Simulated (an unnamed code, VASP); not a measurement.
## KOs3: VASP beside the unnamed code

```
K Os
1.0
    -2.25409    2.25409    3.18593
     2.25409   -2.25409    3.18593
     2.25409    2.25409   -3.18593
K Os
1 3
Direct
  0.00000 0.00000 0.00000
  0.50000 0.50000 0.00000
  0.25000 0.75000 0.50000
  0.75000 0.25000 0.50000
```

Alike in both runs: functional PBE; k mesh 6 × 6 × 6; occupations gaussian, width 0.1 eV; no spin polarisation.

The unnamed code relaxed the structure, and its values are those at the end. VASP's run is a single point on that final structure, the one shown.

|  | VASP | unnamed code |
| --- | --- | --- |
| version | VASP 6.6.1 | unnamed code |
| potentials or method | VASP PAW PBE potentials, release 64 (K_sv, Os) | scalar-relativistic, plane waves, PAW |
| plane-wave cutoff (eV) | 520 | 420 |
| valence electrons in the cell | 33 | 57 |

```csv
,VASP,unnamed code,unnamed code less VASP
gap on the k mesh at the Fermi level (eV),none,none,-
pressure (GPa),0.9,0.3,-0.57
```

A gap of «none» marks a metal or a gap that the smearing closes. VASP's potentials hold 33 valence electrons a cell and the unnamed code's 57, so a difference there can come from the potentials and not from the codes.

Spin-orbit coupling is off throughout.

How long it took:

- unnamed code: 27 s of wall time on 1 thread of an Intel Xeon 6975P-C (Granite Rapids), started by `dft run input.yaml --threads 1 --pin off --max-ram 2560MiB --backend cpu --events-out ev --progress --plain --runs-dir out`.

Each time is that of a single run on a host shared with other jobs, which can slow it. The unnamed code's time covers its whole relaxation, of 10 steps. The unnamed code was a development build. These times show the scale of the cost.
